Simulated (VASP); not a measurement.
# Ti (C2/m) in VASP: single point with r2SCAN

Aim: the single point of Ti with r2SCAN.

Everything below comes from runs of VASP 6.6.1. Logs are shortened: lines on timing, memory, paths and dates and some standing lists are left out, and cuts for length are marked.

### Step 1. The cell of the first run

The typed cell holds 1 atom: a = 2.841 Å, b = 2.841 Å, c = 2.915 Å, α = 90.00°, β = 60.87°, γ = 120.00°.

### Step 2. Single point, r2SCAN

POSCAR

```
Ti
1.0
    2.8405558349     -0.0000000256     -0.0005020653
   -1.4202779396      2.4599935523      0.0000000000
    1.4198467716      0.8197489158      2.4108378088
Ti
1
Direct
    0.0000000000      0.0000000000      0.0000000000
```

INCAR.step1

```
SYSTEM = Ti
PREC = Accurate
ENCUT = 550
ISMEAR = 0
SIGMA = 0.1
LREAL = .False.
LASPH = .True.
NELM = 120
NBANDS = 12
GGA = PE
ALGO = Normal
EDIFF = 1E-5
LWAVE = .True.
LCHARG = .False.
GGA_COMPAT = .False.
```

INCAR.step2

```
SYSTEM = Ti
PREC = Accurate
ENCUT = 550
EDIFF = 1E-6
ISMEAR = 0
SIGMA = 0.1
LREAL = .False.
LASPH = .True.
NELM = 120
ALGO = Normal
ISIF = 2
LWAVE = .False.
LCHARG = .True.
METAGGA = R2SCAN
LMIXTAU = .True.
LELF = .True.
LVHAR = .True.
NBANDS = 12
ISTART = 1
GGA_COMPAT = .False.
```

KPOINTS

```
regular mesh
0
Gamma
  12 12 14
  0 0 0
```

Potentials or basis: VASP PAW PBE potentials, release 64 (Ti_sv).

The run is started by

```
> cat potpaw_PBE.64/Ti_sv/POTCAR > POTCAR
> cp INCAR.step1 INCAR
> mpirun -np 1 vasp_std > vasp.out
> cp INCAR.step2 INCAR
> mpirun -np 1 vasp_std > vasp.out
```

OUTCAR:

```text
SYSTEM = Ti
   PREC = Accurate
   ENCUT = 550
   EDIFF = 1E-6
   ISMEAR = 0
   LREAL = .False.
   LASPH = .True.
   NELM = 120
   ISIF = 2
   METAGGA = R2SCAN
   ISTART = 1

 ion  position               nearest neighbor table
   1  0.000  0.000  0.000-

  LATTYP: Found a base centered monoclinic cell.
 ALAT       =     4.9199871047
 B/A-ratio  =     0.5773502692
 C/A-ratio  =     0.5925811749
 COS(beta)  =    -0.5621712943

  Lattice vectors:

 A1 = (  -2.8405558349,   0.0000000256,   0.0005020653)
 A2 = (  -1.4202778953,  -2.4599935267,   0.0005020653)
 A3 = (   1.4198467716,   0.8197489158,   2.4108378088)

Analysis of symmetry for initial positions (statically):
=====================================================================
 Subroutine PRICEL returns:
 Original cell was already a primitive cell.

 Routine SETGRP: Setting up the symmetry group for a
 base centered monoclinic supercell.

 Subroutine GETGRP returns: Found  4 space group operations
 (whereof  4 operations were pure point group operations)
 out of a pool of  4 trial point group operations.

The static configuration has the point symmetry C_2h.

Analysis of symmetry for dynamics (positions and initial velocities):
=====================================================================
 Subroutine PRICEL returns:
 Original cell was already a primitive cell.

 Routine SETGRP: Setting up the symmetry group for a
 base centered monoclinic supercell.

 Subroutine GETGRP returns: Found  4 space group operations
 (whereof  4 operations were pure point group operations)
 out of a pool of  4 trial point group operations.

The dynamic configuration has the point symmetry C_2h.

 Subroutine INISYM returns: Found  4 space group operations
 (whereof  4 operations are pure point group operations),
 and found     1 'primitive' translations

----------------------------------------------------------------------------------------

                                     Primitive cell

  volume of cell :      16.8487

  direct lattice vectors                    reciprocal lattice vectors
     2.840555835 -0.000000026 -0.000502065     0.351994923  0.203224363 -0.276406734
    -1.420277940  2.459993552  0.000000000    -0.000024424  0.406491030 -0.138203367
     1.419846772  0.819748916  2.410837809     0.000073304  0.000042322  0.414735998

  length of vectors
     2.840555879  2.840555879  2.915491739     0.491529501  0.429342670  0.414736007

  position of ions in fractional coordinates (direct lattice)
     0.000000000  0.000000000  0.000000000

  ion indices of the primitive-cell ions
   primitive index   ion index
                 1           1

----------------------------------------------------------------------------------------

 KPOINTS: regular mesh

Automatic generation of k-mesh.
 Grid dimensions read from file:
 generate k-points for:   12   12   14

 Generating k-lattice:

  Cartesian coordinates                     Fractional coordinates (reciprocal lattice)
     0.029332910  0.016935364 -0.023033895     0.083333333  0.000000000  0.000000000
    -0.000002035  0.033874252 -0.011516947    -0.000000000  0.083333333  0.000000000
     0.000005236  0.000003023  0.029624000     0.000000000 -0.000000000  0.071428571

  Length of vectors
     0.040960792  0.035778556  0.029624001

  Shift w.r.t. Gamma in fractional coordinates (k-lattice)
     0.000000000  0.000000000  0.000000000

 Subroutine IBZKPT returns following result:
 ===========================================

 Found    554 irreducible k-points:

 Following reciprocal coordinates:
            Coordinates               Weight
  0.000000  0.000000  0.000000      1.000000
  0.083333  0.000000  0.000000      2.000000
  0.166667  0.000000  0.000000      2.000000
  0.250000  0.000000  0.000000      2.000000
  0.333333  0.000000  0.000000      2.000000
  0.416667  0.000000  0.000000      2.000000
[... 16 lines left out ...]
  0.166667  0.250000  0.000000      4.000000
  0.250000  0.250000  0.000000      4.000000
 [... further k-points ...]
   k-points           NKPTS =    554   k-points in BZ     NKDIM =    554   number of bands    NBANDS=     12
   number of dos      NEDOS =    301   number of ions     NIONS =      1
   total plane-waves  NPLWV =  13824
   dimension x,y,z NGX =    24 NGY =   24 NGZ =   24
   dimension x,y,z NGXF=    48 NGYF=   48 NGZF=   48
   ions per type =               1
   NGX,Y,Z   is equivalent  to a cutoff of  14.05, 14.05, 13.69 a.u.
   NGXF,Y,Z  is equivalent  to a cutoff of  28.09, 28.09, 27.37 a.u.
 SYSTEM =  Ti
   PREC   = accura    normal or accurate (medium, high low for compatibility)
   ISTART =      1    job   : 0-new  1-cont  2-samecut
   ICHARG =      0    charge: 1-file 2-atom 10-const
   ISPIN  =      1    spin polarized calculation?
   LNONCOLLINEAR =      F non collinear calculations
   LSORBIT =      F    spin-orbit coupling
   LASPH  =      T    aspherical Exc in radial PAW
   ENCUT  =  550.0 eV  40.42 Ry    6.36 a.u.   5.43  5.43  5.58*2*pi/ulx,y,z
   NELM   =    120;   NELMIN=  2; NELMDL=  0     # of ELM steps
   EDIFF  = 0.1E-05   stopping-criterion for ELM
   LREAL  =      F    real-space projection
   EDIFFG = 0.1E-04   stopping-criterion for IOM
   NSW    =      0    number of steps for IOM
   IBRION =     -1    ionic relax: 0-MD 1-quasi-New 2-CG
   NFREE  =      0    steps in history (QN), initial steepest desc. (CG)
   ISIF   =      2    stress and relaxation
   ISYM   =      2    0-nonsym 1-usesym 2-fastsym
   POTIM  = 0.5000    time-step for ionic-motion
   TEBEG  =    0.0;   TEEND  =   0.0 temperature during run
   PSTRESS=    0.0 pullay stress
   NELECT =      12.0000    total number of electrons
   NUPDOWN=      -1.0000    fix difference up-down
   EMIN   =  10.00;   EMAX   =-10.00  energy-range for DOS
   EFERMI =   0.00;   METHOD = LEGACY
   ISMEAR =     0;   SIGMA  =   0.10  broadening in eV -4-tet -1-fermi 0-gaus
   EFERMI_NEDOS =   21; number of points for ismear=-14 and -15
   IALGO  =     38    algorithm
   IMIX   =      4    mixing-type and parameters
     AMIX     =   0.40;   BMIX     =  1.00
     AMIX_MAG =   1.60;   BMIX_MAG =  1.00
  volume/ion in A,a.u.               =      16.85       113.70
  Fermi-wavevector in a.u.,A,eV,Ry     =   1.461998  2.762775 29.081604  2.137438
  Thomas-Fermi vector in A             =   2.578263
   LORBIT       =      0    0 simple, 1 ext, 2 COOP (PROOUT), +10 PAW based schemes
   METAGGA = R2SCAN    functional components
   LHFCALC =     F    Hartree Fock is set to
   AEXX    =    0.0000 exact exchange contribution
   IVDW    =     0    specifies the selected vdW correction
   LEPSILON=     F    determine dielectric tensor
   LRPA    =     F    only Hartree local field effects (RPA)
 non-spin polarized calculation
 Gauss-broadening in eV      SIGMA  =   0.10
  energy-cutoff  :      550.00
  volume of cell :       16.85
 maximum number of plane-waves:       531
 NGX is ok and might be reduce to    24

 number of electron      12.0000000 magnetization

 Free energy of the ion-electron system (eV)
  ---------------------------------------------------
  ext. energy  EPLUGINS =         0.00000000
  ---------------------------------------------------
  free energy    TOTEN  =       -12.86973796 eV

  energy without entropy =      -12.86274543  energy(sigma->0) =      -12.86624169

 E-fermi :   8.5699     XC(G=0): -12.5678

 val. band max:        8.5622373245   @ k =   0.2500   0.4167   0.5000
 cond. band min:       8.5732401085   @ k =   0.1667   0.4167   0.2857
 fundamental gap:      0.0110027841
 Fermi energy:         8.5698904610

 k-point     1 :       0.0000    0.0000    0.0000
  band No.  band energies     occupation
      1     -50.4267      2.00000
      2     -25.2277      2.00000
      3     -25.1740      2.00000
      4     -25.1725      2.00000
      5       2.0261      2.00000
      6       9.3022      0.00000
      7       9.7104      0.00000
      8       9.7113      0.00000
      9      11.4749      0.00000
     10      11.4754      0.00000
     11      24.4655      0.00000
     12      28.8195      0.00000

 k-point     2 :       0.0833    0.0000    0.0000
  band No.  band energies     occupation
      1     -50.4138      2.00000
      2     -25.2580      2.00000
      3     -25.2138      2.00000
      4     -25.1915      2.00000
      5       2.3441      2.00000
      6       9.2395      0.00000
      7       9.6712      0.00000
      8       9.8499      0.00000
      9      11.2381      0.00000
     10      11.5430      0.00000
     11      24.7482      0.00000
     12      28.0163      0.00000

 k-point     3 :       0.1667    0.0000    0.0000
  band No.  band energies     occupation
      1     -50.3784      2.00000
      2     -25.3840      2.00000
      3     -25.2795      2.00000
      4     -25.2391      2.00000
      5       3.2351      2.00000
      6       8.6933      0.08089
      7      10.0195      0.00000
      8      10.2605      0.00000
      9      10.6303      0.00000
     10      11.7333      0.00000
     11      25.3767      0.00000
     12      26.4728      0.00000

 k-point     4 :       0.2500    0.0000    0.0000
  band No.  band energies     occupation
      1     -50.3299      2.00000
      2     -25.5678      2.00000
      3     -25.3493      2.00000
      4     -25.3037      2.00000
      5       4.4684      2.00000
      6       7.9553      2.00000
      7       9.9563      0.00000
      8      10.7181      0.00000
      9      10.9103      0.00000
     10      12.0039      0.00000
     11      24.9326      0.00000
     12      25.1500      0.00000

 k-point     5 :       0.3333    0.0000    0.0000
  band No.  band energies     occupation
      1     -50.2812      2.00000
      2     -25.7448      2.00000
      3     -25.4166      2.00000
      4     -25.3680      2.00000
      5       5.4960      2.00000
      6       7.2949      2.00000
      7       9.9126      0.00000
      8      11.5752      0.00000
      9      11.7098      0.00000
     10      12.2908      0.00000
     11      23.0153      0.00000
     12      23.1797      0.00000
[... 228 lines left out ...]
      1     -50.3502      2.00000
      2     -25.5855      2.00000
      3     -25.2666      2.00000
      4     -25.2319      2.00000
      5       3.9653      2.00000
      6       8.7102      0.04716
      7       9.6561      0.00000
      8      10.1067      0.00000
      9      11.4085      0.00000
     10      11.5053      0.00000
     11      22.5630      0.00000
     12      25.3025      0.00000

 k-point    22 :       0.0833    0.2500    0.0000
  band No.  band energies     occupation
      1     -50.3192      2.00000
      2     -25.7118      2.00000
      3     -25.3055      2.00000
      4     -25.2692      2.00000
      5       4.8343      2.00000
      6       8.4299      1.95223
      7       9.5844      0.00000
      8       9.9767      0.00000
      9      11.6287      0.00000
     10      12.0392      0.00000
     11      21.1064      0.00000
     12      24.8286      0.00000

 k-point    23 :       0.1667    0.2500    0.0000
  band No.  band energies     occupation
      1     -50.2835      2.00000
      2     -25.7996      2.00000
      3     -25.3651      2.00000
      4     -25.3511      2.00000
      5       5.8413      2.00000
      6       8.0036      2.00000
      7       9.2039      0.00000
      8      10.1863      0.00000
      9      12.3939      0.00000
     10      12.6011      0.00000
     11      19.7822      0.00000
     12      24.2204      0.00000

 k-point    24 :       0.2500    0.2500    0.0000
  band No.  band energies     occupation
      1     -50.2526      2.00000
      2     -25.8250      2.00000
      3     -25.4905      2.00000
      4     -25.3952      2.00000
      5       6.5851      2.00000
      6       7.5316      2.00000
      7       9.0262      0.00000
      8      10.7178      0.00000
      9      12.5841      0.00000
     10      14.0420      0.00000
     11      18.5444      0.00000
     12      22.4483      0.00000

 [... further k-points ...]
[... 5 lines left out ...]
  --------------------------------------------------------------------------------------
  -------------------------------------------------------------------------------------
  Total        0.6057432      0.6049766      0.0439203      0.0006639     -0.0005826     -0.0010093
  in kB       57.6014702     57.5285717      4.1764768      0.0631319     -0.0554023     -0.0959786
  external PRESSURE =      39.7688395 kB  Pullay stress =       0.0000000 kB

 VOLUME and BASIS-vectors are now :
 -----------------------------------------------------------------------------
  energy-cutoff  :      550.00
  volume of cell :       16.85
      direct lattice vectors                 reciprocal lattice vectors
     2.840555835 -0.000000026 -0.000502065     0.351994923  0.203224363 -0.276406734
    -1.420277940  2.459993552  0.000000000    -0.000024424  0.406491030 -0.138203367
     1.419846772  0.819748916  2.410837809     0.000073304  0.000042322  0.414735998

 POSITION                                       TOTAL-FORCE (eV/Angst)
 -----------------------------------------------------------------------------------
      0.00000      0.00000      0.00000        -0.000000     -0.000000      0.000000
 -----------------------------------------------------------------------------------
    total drift:                                0.000000      0.000000      0.000000

  FREE ENERGIE OF THE ION-ELECTRON SYSTEM (eV)
  ---------------------------------------------------
  free  energy   TOTEN  =       -12.8697379576 eV

  energy  without entropy=      -12.8627454299  energy(sigma->0) =      -12.86624169
```

Run time: 6.8 min. Hardware: 1 thread of Intel Xeon 8481C, shared host; peak memory 0.24 GiB.

What came out:

| Item | Value |
| --- | --- |
| Free energy | -12.8697 eV |
| Pressure | 4.0 GPa |
| Band gap on the k mesh | zero (bands 6 and 7 overlap by 1.29 eV) |

Levels at points of the mesh, in eV from the Fermi level:
| k point | band 3 | band 4 | band 5 | band 6 | band 7 | band 8 | band 9 | band 10 |
| --- | --- | --- | --- | --- | --- | --- | --- | --- |
| (0.00, 0.00, 0.00) | -33.74 | -33.74 | -6.54 | 0.73 | 1.14 | 1.14 | 2.91 | 2.91 |
| (0.50, 0.00, 0.00) | -34.05 | -34.00 | -2.77 | -1.87 | 2.95 | 3.98 | 4.21 | 4.26 |
| (0.00, 0.50, 0.00) | -33.88 | -33.86 | -2.77 | 0.65 | 0.68 | 1.14 | 3.85 | 4.10 |
| (0.00, 0.00, 0.50) | -33.82 | -33.82 | -2.83 | 0.15 | 1.01 | 1.01 | 3.91 | 3.92 |
| (0.50, 0.00, 0.50) | -33.88 | -33.86 | -2.77 | 0.66 | 0.68 | 1.14 | 3.86 | 4.10 |
| (0.00, 0.50, 0.50) | -34.05 | -34.00 | -2.77 | -1.87 | 2.96 | 3.98 | 4.21 | 4.26 |

Caveat: the stress differs along the axes, from 0 to 6 GPa; the PAW data sets were made with another functional, which shifts forces and pressure a little.
